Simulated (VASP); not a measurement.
# C (P6_3/mmc) in VASP: single point with PBEsol

Aim: the single point of C with PBEsol.

Everything below comes from runs of VASP 6.6.1. Logs are shortened: lines on timing, memory, paths and dates and some standing lists are left out, and cuts for length are marked.

**1. The cell of the first run**

Symmetry: P6_3/mmc, No. 194, hexagonal system. The conventional cell has a = 2.518 Å, b = 2.518 Å, c = 8.305 Å, α = 90.00°, β = 90.00°, γ = 120.00°. Within 2.1 Å of C (site symmetry 3m) lie 4 C at 1.54 Å. Within 2.1 Å of C (site symmetry 3m) lie 4 C at 1.54 to 1.57 Å.

**2. Single point, PBEsol**

File INCAR:

```
  ALGO = Normal
  EDIFF = 1E-6
  ENCUT = 1300
  GGA = PS
  GGA_COMPAT = False
  ISIF = 2
  ISMEAR = 0
  LASPH = True
  LCHARG = True
  LELF = True
  LREAL = False
  LVHAR = True
  LWAVE = False
  NBANDS = 26
  NELM = 120
  PREC = Accurate
  SIGMA = 0.05
```

File KPOINTS:

```
k-points
0
Gamma
  12 12 4
```

File POSCAR:

```
C
1.0
    2.5180184914      0.0000000000      0.0000000000
   -1.2590092457      2.1806679808      0.0000000000
    0.0000000000      0.0000000000      8.3045881824
C
8
Direct
    0.0000000000      0.0000000000      0.0929681641
    0.0000000000      0.0000000000      0.5929681641
    0.0000000000      0.0000000000      0.4070318359
    0.0000000000      0.0000000000      0.9070318359
    0.3333333333      0.6666666667      0.1555285626
    0.6666666667      0.3333333333      0.6555285626
    0.3333333333      0.6666666667      0.3444714374
    0.6666666667      0.3333333333      0.8444714374
```

Potentials or basis: VASP PAW PBE potentials, release 64 (C_h).

Launch:

```bash
$ cat potpaw_PBE.64/C_h/POTCAR > POTCAR
$ mpirun -np 1 vasp_std > vasp.out
```

OUTCAR:

```text
EDIFF = 1E-6
   ENCUT = 1300
   GGA = PS
   ISIF = 2
   ISMEAR = 0
   LASPH = True
   LREAL = False
   NELM = 120
   PREC = Accurate

 ion  position               nearest neighbor table
   1  0.000  0.000  0.093-
   2  0.000  0.000  0.593-
   3  0.000  0.000  0.407-
   4  0.000  0.000  0.907-
   5  0.333  0.667  0.156-
   6  0.667  0.333  0.656-
   7  0.333  0.667  0.344-
   8  0.667  0.333  0.844-

  LATTYP: Found a hexagonal cell.
 ALAT       =     2.5180184914
 C/A-ratio  =     3.2980648120

  Lattice vectors:

 A1 = (   2.5180184914,   0.0000000000,   0.0000000000)
 A2 = (  -1.2590092457,   2.1806679808,   0.0000000000)
 A3 = (   0.0000000000,   0.0000000000,   8.3045881824)

Analysis of symmetry for initial positions (statically):
=====================================================================
 Subroutine PRICEL returns:
 Original cell was already a primitive cell.

 Routine SETGRP: Setting up the symmetry group for a
 hexagonal supercell.

 Subroutine GETGRP returns: Found 24 space group operations
 (whereof 12 operations were pure point group operations)
 out of a pool of 24 trial point group operations.

The static configuration has the point symmetry D_3d.
 The point group associated with its full space group is D_6h.

Analysis of symmetry for dynamics (positions and initial velocities):
=====================================================================
 Subroutine PRICEL returns:
 Original cell was already a primitive cell.

 Routine SETGRP: Setting up the symmetry group for a
 hexagonal supercell.

 Subroutine GETGRP returns: Found 24 space group operations
 (whereof 12 operations were pure point group operations)
 out of a pool of 24 trial point group operations.

The dynamic configuration has the point symmetry D_3d.
 The point group associated with its full space group is D_6h.

 Subroutine INISYM returns: Found 24 space group operations
 (whereof 12 operations are pure point group operations),
 and found     1 'primitive' translations

----------------------------------------------------------------------------------------

                                     Primitive cell

  volume of cell :      45.6002

  direct lattice vectors                    reciprocal lattice vectors
     2.518018491  0.000000000  0.000000000     0.397137671  0.229287541  0.000000000
    -1.259009246  2.180667981  0.000000000     0.000000000  0.458575083  0.000000000
     0.000000000  0.000000000  8.304588182     0.000000000  0.000000000  0.120415363

  length of vectors
     2.518018491  2.518018491  8.304588182     0.458575083  0.458575083  0.120415363

  position of ions in fractional coordinates (direct lattice)
     0.000000000  0.000000000  0.092968164
     0.000000000  0.000000000  0.592968164
     0.000000000  0.000000000  0.407031836
     0.000000000  0.000000000  0.907031836
     0.333333333  0.666666667  0.155528563
     0.666666667  0.333333333  0.655528563
     0.333333333  0.666666667  0.344471437
     0.666666667  0.333333333  0.844471437

  ion indices of the primitive-cell ions
   primitive index   ion index
                 1           1
                 2           2
                 3           3
                 4           4
                 5           5
                 6           6
                 7           7
                 8           8

----------------------------------------------------------------------------------------

 KPOINTS: k-points

Automatic generation of k-mesh.
 Grid dimensions read from file:
 generate k-points for:   12   12    4

 Generating k-lattice:

  Cartesian coordinates                     Fractional coordinates (reciprocal lattice)
     0.033094806  0.019107295  0.000000000     0.083333333  0.000000000  0.000000000
     0.000000000  0.038214590  0.000000000     0.000000000  0.083333333  0.000000000
     0.000000000  0.000000000  0.030103841     0.000000000  0.000000000  0.250000000

  Length of vectors
     0.038214590  0.038214590  0.030103841

  Shift w.r.t. Gamma in fractional coordinates (k-lattice)
     0.000000000  0.000000000  0.000000000

 Subroutine IBZKPT returns following result:
 ===========================================

 Found     57 irreducible k-points:

 Following reciprocal coordinates:
            Coordinates               Weight
  0.000000  0.000000  0.000000      1.000000
  0.083333  0.000000  0.000000      6.000000
  0.166667  0.000000  0.000000      6.000000
  0.250000  0.000000  0.000000      6.000000
  0.333333  0.000000  0.000000      6.000000
  0.416667  0.000000  0.000000      6.000000
[... 16 lines left out ...]
  0.250000  0.000000  0.250000     12.000000
  0.333333  0.000000  0.250000     12.000000
 [... further k-points ...]
   k-points           NKPTS =     57   k-points in BZ     NKDIM =     57   number of bands    NBANDS=     26
   number of dos      NEDOS =    301   number of ions     NIONS =      8
   total plane-waves  NPLWV =  88200
   dimension x,y,z NGX =    30 NGY =   30 NGZ =   98
   dimension x,y,z NGXF=    60 NGYF=   60 NGZF=  196
   ions per type =               8
   NGX,Y,Z   is equivalent  to a cutoff of  19.81, 19.81, 19.62 a.u.
   NGXF,Y,Z  is equivalent  to a cutoff of  39.61, 39.61, 39.24 a.u.
 SYSTEM =  unknown system
   PREC   = accura    normal or accurate (medium, high low for compatibility)
   ISTART =      0    job   : 0-new  1-cont  2-samecut
   ICHARG =      2    charge: 1-file 2-atom 10-const
   ISPIN  =      1    spin polarized calculation?
   LNONCOLLINEAR =      F non collinear calculations
   LSORBIT =      F    spin-orbit coupling
   LASPH  =      T    aspherical Exc in radial PAW
   ENCUT  = 1300.0 eV  95.55 Ry    9.77 a.u.   7.40  7.40 24.41*2*pi/ulx,y,z
   NELM   =    120;   NELMIN=  2; NELMDL= -5     # of ELM steps
   EDIFF  = 0.1E-05   stopping-criterion for ELM
   LREAL  =      F    real-space projection
   EDIFFG = 0.1E-04   stopping-criterion for IOM
   NSW    =      0    number of steps for IOM
   IBRION =     -1    ionic relax: 0-MD 1-quasi-New 2-CG
   NFREE  =      0    steps in history (QN), initial steepest desc. (CG)
   ISIF   =      2    stress and relaxation
   ISYM   =      2    0-nonsym 1-usesym 2-fastsym
   POTIM  = 0.5000    time-step for ionic-motion
   TEBEG  =    0.0;   TEEND  =   0.0 temperature during run
   PSTRESS=    0.0 pullay stress
   NELECT =      32.0000    total number of electrons
   NUPDOWN=      -1.0000    fix difference up-down
   EMIN   =  10.00;   EMAX   =-10.00  energy-range for DOS
   EFERMI =   0.00;   METHOD = LEGACY
   ISMEAR =     0;   SIGMA  =   0.05  broadening in eV -4-tet -1-fermi 0-gaus
   EFERMI_NEDOS =   21; number of points for ismear=-14 and -15
   IALGO  =     38    algorithm
   IMIX   =      4    mixing-type and parameters
     AMIX     =   0.40;   BMIX     =  1.00
     AMIX_MAG =   1.60;   BMIX_MAG =  1.00
  volume/ion in A,a.u.               =       5.70        38.47
  Fermi-wavevector in a.u.,A,eV,Ry     =   1.454798  2.749169 28.795869  2.116437
  Thomas-Fermi vector in A             =   2.571907
   LORBIT       =      0    0 simple, 1 ext, 2 COOP (PROOUT), +10 PAW based schemes
   GGA     = PS    functional components
   LHFCALC =     F    Hartree Fock is set to
   AEXX    =    0.0000 exact exchange contribution
   IVDW    =     0    specifies the selected vdW correction
   LEPSILON=     F    determine dielectric tensor
   LRPA    =     F    only Hartree local field effects (RPA)
 non-spin polarized calculation
 Gauss-broadening in eV      SIGMA  =   0.05
  energy-cutoff  :     1300.00
  volume of cell :       45.60
 maximum number of plane-waves:      4915
 NGX is ok and might be reduce to    30

 number of electron      32.0000000 magnetization

 Free energy of the ion-electron system (eV)
  ---------------------------------------------------
  ext. energy  EPLUGINS =         0.00000000
  ---------------------------------------------------
  free energy    TOTEN  =       -77.02897012 eV

  energy without entropy =      -77.02897012  energy(sigma->0) =      -77.02897012

 E-fermi :  11.1859     XC(G=0): -13.5458

 val. band max:       10.9723398340   @ k =   0.0000   0.0000   0.0000
 cond. band min:      15.3698865654   @ k =   0.4167   0.0000   0.0000
 fundamental gap:      4.3975467314
 Fermi energy:        11.1859226065

 k-point     1 :       0.0000    0.0000    0.0000
  band No.  band energies     occupation
      1     -10.6255      2.00000
      2      -8.9838      2.00000
      3      -8.8800      2.00000
      4      -4.9284      2.00000
      5      -2.5792      2.00000
      6       4.1166      2.00000
[... 18 lines left out ...]
     25      19.1625      0.00000
     26      19.5279      0.00000

 k-point     2 :       0.0833    0.0000    0.0000
  band No.  band energies     occupation
      1     -10.4539      2.00000
      2      -8.8146      2.00000
      3      -8.7116      2.00000
      4      -4.7753      2.00000
      5      -2.4192      2.00000
      6       4.2035      2.00000
[... 18 lines left out ...]
     25      19.6004      0.00000
     26      19.9674      0.00000

 k-point     3 :       0.1667    0.0000    0.0000
  band No.  band energies     occupation
      1      -9.9407      2.00000
      2      -8.3091      2.00000
      3      -8.2087      2.00000
      4      -4.3182      2.00000
      5      -1.9512      2.00000
      6       4.3831      2.00000
[... 572 lines left out ...]
 k-point    23 :       0.2500    0.0000    0.2500
  band No.  band energies     occupation
      1      -8.9871      2.00000
      2      -8.1513      2.00000
      3      -6.5128      2.00000
      4      -4.2822      2.00000
      5      -0.3774      2.00000
      6       2.6210      2.00000
[... 18 lines left out ...]
     25      21.0610      0.00000
     26      22.5645      0.00000

 k-point    24 :       0.3333    0.0000    0.2500
  band No.  band energies     occupation
      1      -7.8200      2.00000
      2      -6.9977      2.00000
      3      -5.3952      2.00000
      4      -3.2364      2.00000
      5      -0.1925      2.00000
      6       0.8037      2.00000
[... 18 lines left out ...]
     25      21.3912      0.00000
     26      23.0590      0.00000

 [... further k-points ...]

------------------------ aborting loop because EDIFF is reached ----------------------------------------

  FORCE on cell =-STRESS in cart. coord.  units (eV):
  Direction    XX          YY          ZZ          XY          YZ          ZX
  --------------------------------------------------------------------------------------
  -------------------------------------------------------------------------------------
  Total       -1.8430926     -1.8430926     -1.7951958      0.0000000      0.0000000      0.0000000
  in kB      -64.7576649    -64.7576649    -63.0747944      0.0000000      0.0000000      0.0000000
  external PRESSURE =     -64.1967081 kB  Pullay stress =       0.0000000 kB

 VOLUME and BASIS-vectors are now :
 -----------------------------------------------------------------------------
  energy-cutoff  :     1300.00
  volume of cell :       45.60
      direct lattice vectors                 reciprocal lattice vectors
     2.518018491  0.000000000  0.000000000     0.397137671  0.229287541  0.000000000
    -1.259009246  2.180667981  0.000000000     0.000000000  0.458575083  0.000000000
     0.000000000  0.000000000  8.304588182     0.000000000  0.000000000  0.120415363

 POSITION                                       TOTAL-FORCE (eV/Angst)
 -----------------------------------------------------------------------------------
      0.00000      0.00000      0.77206         0.000000     -0.000000     -0.003888
      0.00000      0.00000      4.92436        -0.000000      0.000000     -0.003888
      0.00000      0.00000      3.38023         0.000000      0.000000      0.003888
      0.00000      0.00000      7.53253         0.000000      0.000000      0.003888
     -0.00000      1.45378      1.29160         0.000000      0.000000     -0.004682
      1.25901      0.72689      5.44389        -0.000000     -0.000000     -0.004682
     -0.00000      1.45378      2.86069         0.000000      0.000000      0.004682
      1.25901      0.72689      7.01299        -0.000000     -0.000000      0.004682
 -----------------------------------------------------------------------------------
    total drift:                                0.000000     -0.000000      0.000000

  FREE ENERGIE OF THE ION-ELECTRON SYSTEM (eV)
  ---------------------------------------------------
  free  energy   TOTEN  =       -77.0289701152 eV

  energy  without entropy=      -77.0289701152  energy(sigma->0) =      -77.02897012
```

Run time: 3.2 min. Hardware: 1 thread of Intel Xeon Platinum 8259CL at 2.50GHz (Skylake/Cascade Lake), shared host; peak memory 0.38 GiB.

Results:

```yaml
Free_energy: -77.0290 eV
Pressure: -6.4 GPa
Largest_force: 0.005 eV/Å
Band_gap_on_the_k_mesh: 4.40 eV (least direct gap 5.24 eV)
```

Forces on the atoms (eV/Å):
```
C    0.000  0.000 -0.004
C    0.000  0.000 -0.004
C    0.000  0.000  0.004
C    0.000  0.000  0.004
C    0.000  0.000 -0.005
C    0.000  0.000 -0.005
C    0.000  0.000  0.005
C    0.000  0.000  0.005
```

Stress tensor (GPa, compression positive):
```
-6.48  0.00  0.00
 0.00 -6.48  0.00
 0.00  0.00 -6.31
```

Caveat: the cell stands under tension; the PAW data sets were made with another functional, which shifts forces and pressure a little.
